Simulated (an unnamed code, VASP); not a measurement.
# One calculation of Si, two programs

POSCAR

```
Si
1.0
    0.0000000000      2.7218511865      2.7218511865
    2.7218511865      0.0000000000      2.7218511865
    2.7218511865      2.7218511865      0.0000000000
Si
2
Direct
    0.5000000000      0.5000000000      0.5000000000
    0.7500000000      0.7500000000      0.7500000000
```

INCAR.step1

```
SYSTEM = Si
ALGO     = Normal         ! electronic algorithm
EDIFF    = 1E-5           ! SCF threshold, eV
ENCUT    = 520            ! plane-wave cutoff, eV
GGA      = PE             ! functional
ISIF     = 2              ! what is computed and relaxed
ISMEAR   = -1             ! smearing method
LASPH    = .TRUE.         ! aspherical terms in the spheres
LCHARG   = .FALSE.        ! write CHGCAR
LREAL    = .FALSE.        ! projectors in reciprocal space
LWAVE    = .TRUE.         ! write WAVECAR
NBANDS   = 11             ! bands
NELM     = 60             ! most SCF steps
PREC     = Accurate       ! precision mode
SIGMA    = 0.05           ! smearing width, eV
```

File INCAR.step2:

```
SYSTEM = Si
ALGO     = Normal         ! electronic algorithm
EDIFF    = 1E-6           ! SCF threshold, eV
ENCUT    = 520            ! plane-wave cutoff, eV
GGA      = PE             ! functional
HFSCREEN = 0.2079         ! screening, 1/A
ISIF     = 2              ! what is computed and relaxed
ISMEAR   = -1             ! smearing method
ISTART   = 1            
LASPH    = .TRUE.         ! aspherical terms in the spheres
LCHARG   = .FALSE.        ! write CHGCAR
LHFCALC  = .TRUE.         ! exact exchange
LREAL    = .FALSE.        ! projectors in reciprocal space
LWAVE    = .FALSE.        ! write WAVECAR
NBANDS   = 11             ! bands
NELM     = 60             ! most SCF steps
PREC     = Accurate       ! precision mode
PRECFOCK = Normal       
SIGMA    = 0.05           ! smearing width, eV
```

KPOINTS

```
k-points
0
G
  6 6 6
  0 0 0
```

Contents of input:

```
crystal:
  lattice:
    - [0.0, 2.7218511865, 2.7218511865]
    - [2.7218511865, 0.0, 2.7218511865]
    - [2.7218511865, 2.7218511865, 0.0]
  atoms:
    - { symbol: Si, position: [0.5, 0.5, 0.5] }
    - { symbol: Si, position: [0.75, 0.75, 0.75] }
hamiltonian:
  xc: hse06
  pseudopotentials: { kind: paw }
kpoints:
  mp_grid: { grid: [6, 6, 6] }
  band_path:
    path:
      - [[0.0, 0.0, 0.0], [0.5, 0.0, 0.5], [0.5, 0.25, 0.75], [0.375, 0.375, 0.75], [0.0, 0.0, 0.0], [0.5, 0.5, 0.5], [0.625, 0.25, 0.625], [0.5, 0.25, 0.75], [0.5, 0.5, 0.5], [0.375, 0.375, 0.75]]
      - [[0.625, 0.25, 0.625], [0.5, 0.0, 0.5]]
    npoints: 4
scf:
  occupations: { method: fermi_dirac, width: 0.05 }
  n_extra_bands: 6
output:
  forces: true
  stress: true
  eigenvalues: true
  fatbands: false
```

Alike in both runs: functional HSE06; k mesh 6 × 6 × 6; occupations fermi-dirac, width 0.05 eV; no spin polarisation.

|  | VASP | unnamed code |
| --- | --- | --- |
| version | VASP 6.6.1 | unnamed code |
| potentials or method | VASP PAW PBE potentials, release 64 (Si) | unnamed-code PAW |
| plane-wave cutoff (eV) | 520 | 420 |
| valence electrons in the cell | 8 | 8 |
| task | single point | band structure |

|  | VASP | unnamed code | unnamed code less VASP |
| --- | --- | --- | --- |
| gap on the k mesh at the Fermi level (eV) | 1.31 | 1.29 | -0.012 |
| least direct gap on the mesh (eV) | 3.32 | 3.31 | -0.010 |
| pressure (GPa) | -0.5 | -0.2 | +0.34 |

Noted on the unnamed code's run: the k mesh misses the band edges, so the gap on the mesh is wider than the one along the path.

Time and hardware:

- unnamed code: 38 s of wall time on 1 NVIDIA H100 GPU, with 2 threads of an AMD EPYC 7R13 (Zen 3).

Each run was timed once on a shared host, so it is rough. A run may also have computed things that aren't shown. The unnamed code was a development build.
